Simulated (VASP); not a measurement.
# Mo2N in VASP: notebook

Runs on Mo2N. Level: PBE+D3(BJ). Tasks: single point.

Everything below comes from runs of VASP 6.6.1. Logs are shortened: lines on timing, memory, paths and dates and some standing lists are left out, and cuts for length are marked.

### 1 The cell of the first run

The cell holds a slab with vacuum, 6 atoms: a = 2.772 Å, b = 2.772 Å, c = 23.142 Å, α = 90.00°, β = 90.00°, γ = 120.00°.

### 2 Single point, PBE+D3(BJ) (layers slid over each other)

Contents of INCAR:

```
ALGO = Normal
DIPOL = 0.5 0.5 0.400
EDIFF = 1E-6
ENCUT = 520
GGA = PE
GGA_COMPAT = False
IDIPOL = 3
ISIF = 2
ISMEAR = 0
IVDW = 12
LASPH = True
LCHARG = True
LDIPOL = True
LELF = True
LREAL = False
LVACPOTAV = True
LVHAR = True
LWAVE = False
NBANDS = 42
NELM = 120
NELMDL = -8
PREC = Accurate
SIGMA = 0.1
```

Contents of KPOINTS:

```
k-points
0
Gamma
  12 12 1
```

Contents of POSCAR:

```
Mo2N
1.0
    2.7716718250      0.0000000000      0.0000000000
   -1.3858359125      2.4003382114      0.0000000000
    0.0000000000      0.0000000000     23.1417469600
Mo N
4 2
Direct
    0.3333333333      0.6666666667      0.3163492148
    0.6666666667      0.3333333333      0.1944537726
    0.0000000000      1.3333333333      0.6046106625
    0.3333333333      1.0000000000      0.4827152202
    0.0000000000      0.0000000000      0.2554014937
   -0.3333333333      0.6666666667      0.5436629413
```

Potentials or basis: VASP PAW PBE potentials, release 64 (Mo_sv, N).

Run with:

```bash
$ cat potpaw_PBE.64/Mo_sv/POTCAR potpaw_PBE.64/N/POTCAR > POTCAR
$ mpirun -np 1 vasp_std > vasp.out
```

OUTCAR:

```text
EDIFF = 1E-6
   ENCUT = 520
   GGA = PE
   ISIF = 2
   ISMEAR = 0
   IVDW = 12
   LASPH = True
   LREAL = False
   NELM = 120
   NELMDL = -8
   PREC = Accurate
 IVDW          = 12

 ion  position               nearest neighbor table
   1  0.333  0.667  0.316-   5 2.13   5 2.13   5 2.13   2 3.24   2 3.24   2 3.24
   2  0.667  0.333  0.194-   5 2.13   5 2.13   5 2.13   1 3.24   1 3.24   1 3.24
   3  0.000  0.333  0.605-   6 2.13   6 2.13   6 2.13   4 3.24   4 3.24   4 3.24
   4  0.333  0.000  0.483-   6 2.13   6 2.13   6 2.13   3 3.24   3 3.24   3 3.24
   5  0.000  0.000  0.255-   1 2.13   2 2.13   1 2.13   2 2.13   2 2.13   1 2.13
   6  0.667  0.667  0.544-   4 2.13   4 2.13   4 2.13   3 2.13   3 2.13   3 2.13

  LATTYP: Found a hexagonal cell.
 ALAT       =     2.7716718250
 C/A-ratio  =     8.3493820413

  Lattice vectors:

 A1 = (   2.7716718250,   0.0000000000,   0.0000000000)
 A2 = (  -1.3858359125,   2.4003382114,   0.0000000000)
 A3 = (   0.0000000000,   0.0000000000,  23.1417469600)

Analysis of symmetry for initial positions (statically):
=====================================================================
 Subroutine PRICEL returns:
 Original cell was already a primitive cell.

 Routine SETGRP: Setting up the symmetry group for a
 hexagonal supercell.

 Subroutine GETGRP returns: Found  2 space group operations
 (whereof  1 operations were pure point group operations)
 out of a pool of 24 trial point group operations.

The static configuration has the point symmetry C_1 .
 The point group associated with its full space group is S_2 .

Analysis of symmetry for dynamics (positions and initial velocities):
=====================================================================
 Subroutine PRICEL returns:
 Original cell was already a primitive cell.

 Routine SETGRP: Setting up the symmetry group for a
 hexagonal supercell.

 Subroutine GETGRP returns: Found  2 space group operations
 (whereof  1 operations were pure point group operations)
 out of a pool of 24 trial point group operations.

The dynamic configuration has the point symmetry C_1 .
 The point group associated with its full space group is S_2 .

 Subroutine INISYM returns: Found  2 space group operations
 (whereof  1 operations are pure point group operations),
 and found     1 'primitive' translations

----------------------------------------------------------------------------------------

                                     Primitive cell

  volume of cell :     153.9609

  direct lattice vectors                    reciprocal lattice vectors
     2.771671825  0.000000000  0.000000000     0.360793075  0.208303979  0.000000000
[... 106 lines left out ...]
   NUPDOWN=      -1.0000    fix difference up-down
   EMIN   =  10.00;   EMAX   =-10.00  energy-range for DOS
   EFERMI =   0.00;   METHOD = LEGACY
   ISMEAR =     0;   SIGMA  =   0.10  broadening in eV -4-tet -1-fermi 0-gaus
   EFERMI_NEDOS =   21; number of points for ismear=-14 and -15
   IALGO  =     38    algorithm
   IMIX   =      4    mixing-type and parameters
     AMIX     =   0.40;   BMIX     =  1.00
     AMIX_MAG =   1.60;   BMIX_MAG =  1.00
  volume/ion in A,a.u.               =      25.66       173.16
  Fermi-wavevector in a.u.,A,eV,Ry     =   1.234391  2.332660 20.731478  1.523721
  Thomas-Fermi vector in A             =   2.369083
   LORBIT       =      0    0 simple, 1 ext, 2 COOP (PROOUT), +10 PAW based schemes
   GGA     = PE    functional components
   LHFCALC =     F    Hartree Fock is set to
   AEXX    =    0.0000 exact exchange contribution
   IVDW    =    12    specifies the selected vdW correction
   LEPSILON=     F    determine dielectric tensor
   LRPA    =     F    only Hartree local field effects (RPA)
 non-spin polarized calculation
 Gauss-broadening in eV      SIGMA  =   0.10
  energy-cutoff  :      520.00
  volume of cell :      153.96
 maximum number of plane-waves:      4165
 NGX is ok and might be reduce to    24
   NGX = 11   NGY = 11   NGZ = 87

 dipolmoment           0.000000      0.000000     -0.000008 electrons x Angstroem

 number of electron      65.9999997 magnetization

 dipolmoment           0.000000      0.000000      0.000002 electrons x Angstroem

 Free energy of the ion-electron system (eV)
  ---------------------------------------------------
  ext. energy  EPLUGINS =         0.00000000
  ---------------------------------------------------
  free energy    TOTEN  =       -56.67057371 eV

  energy without entropy =      -56.65134155  energy(sigma->0) =      -56.66095763

 E-fermi :   3.3496     XC(G=0):  -7.4716

 val. band max:        3.3465801036   @ k =   0.0833   0.4167   0.0000
 cond. band min:       3.3511523684   @ k =  -0.0833   0.5000   0.0000
 fundamental gap:      0.0045722648
 Fermi energy:         3.3495956016

 k-point     1 :       0.0000    0.0000    0.0000
  band No.  band energies     occupation
      1     -58.1953      2.00000
      2     -58.1950      2.00000
      3     -58.1648      2.00000
      4     -58.1647      2.00000
      5     -32.6444      2.00000
      6     -32.6390      2.00000
[... 1069 lines left out ...]
     41       5.1450      0.00000
     42       5.6537      0.00000

 [... further k-points ...]

------------------------ aborting loop because EDIFF is reached ----------------------------------------

 Edisp (eV)   -2.36528

 E8    (eV) :    -1.0703

  FORCE on cell =-STRESS in cart. coord.  units (eV):
  Direction    XX          YY          ZZ          XY          YZ          ZX
  --------------------------------------------------------------------------------------
  -------------------------------------------------------------------------------------
  Total       0.42765     0.53150    -4.16037    -0.13486     0.42970    -0.16361
  in kB       4.45028     5.53100   -43.29441    -1.40342     4.47160    -1.70260
  external pressure =      -11.10 kB  Pullay stress =        0.00 kB

 VOLUME and BASIS-vectors are now :
 -----------------------------------------------------------------------------
  energy-cutoff  :      520.00
  volume of cell :      153.96
      direct lattice vectors                 reciprocal lattice vectors
     2.771671825  0.000000000  0.000000000     0.360793075  0.208303979  0.000000000
    -1.385835912  2.400338211  0.000000000     0.000000000  0.416607958  0.000000000
     0.000000000  0.000000000 23.141746960     0.000000000  0.000000000  0.043211949

 POSITION                                       TOTAL-FORCE (eV/Angst)
 -----------------------------------------------------------------------------------
     -0.00000      1.60023      7.32087         0.056321     -0.054192      1.012301
      1.38584      0.80011      4.50000        -0.002146     -0.002230      0.011694
     -0.46195      0.80011     13.99175         0.002146      0.002230     -0.011694
      0.92389      0.00000     11.17087        -0.056321      0.054192     -1.012301
      0.00000      0.00000      5.91044        -0.004922     -0.029982      0.010024
      0.92389      1.60023     12.58131         0.004922      0.029982     -0.010024
 -----------------------------------------------------------------------------------
    total drift:                                0.000000      0.000000      0.000094

  FREE ENERGIE OF THE ION-ELECTRON SYSTEM (eV)
  ---------------------------------------------------
  free  energy   TOTEN  =       -59.0358551642 eV

  energy  without entropy=      -59.0166230022  energy(sigma->0) =      -59.02623908

 vacuum level on the upper side and lower side of the slab         8.495         8.495
```

stdout:

```text
POSCAR found type information on POSCAR MoN
 POSCAR found :  2 types and       6 ions
 scaLAPACK will be used
 LDA part: xc-table for (Slater+PW92), standard interpolation
 POSCAR, INCAR and KPOINTS ok, starting setup
 FFT: planning ... GRIDC
 FFT: planning ... GRID_SOFT
 FFT: planning ... GRID
 WAVECAR not read
 entering main loop
 -----------------------------------------------------------------------------
|                                                                             |
|           W    W    AA    RRRRR   N    N  II  N    N   GGGG   !!!           |
|           W    W   A  A   R    R  NN   N  II  NN   N  G    G  !!!           |
|           W    W  A    A  R    R  N N  N  II  N N  N  G       !!!           |
|           W WW W  AAAAAA  RRRRR   N  N N  II  N  N N  G  GGG   !            |
|           WW  WW  A    A  R   R   N   NN  II  N   NN  G    G                |
|           W    W  A    A  R    R  N    N  II  N    N   GGGG   !!!           |
|                                                                             |
|     Did not find any points to average over, which means that no vacuum     |
|     field-free region was found. Please increase the size of  your cell     |
|     in the dimension of the dipole correction to obtain accurate            |
|     workfunction values.                                                    |
|                                                                             |
 -----------------------------------------------------------------------------
```

It took 24 min on 1 thread of Oxide Virtual Turin-like, shared host; peak memory 0.52 GiB.

Results:

* Free energy: -59.0359 eV
* Largest force: 1.015 eV/Å
* Band gap on the k mesh: zero (bands 33 and 34 overlap by 1.61 eV)
* Dispersion energy per atom: -0.394 eV

Forces in eV/Å, atoms in the order of the input:
```
Mo   0.056 -0.054  1.012
Mo  -0.002 -0.002  0.012
Mo   0.002  0.002 -0.012
Mo  -0.056  0.054 -1.012
N   -0.005 -0.030  0.010
N    0.005  0.030 -0.010
```

Caveat: the cell differs from its parent crystal (layers slid over each other).

[end of part 1 of 2]

The gap in the log of VASP goes by the Fermi energy; the results here count the filled bands.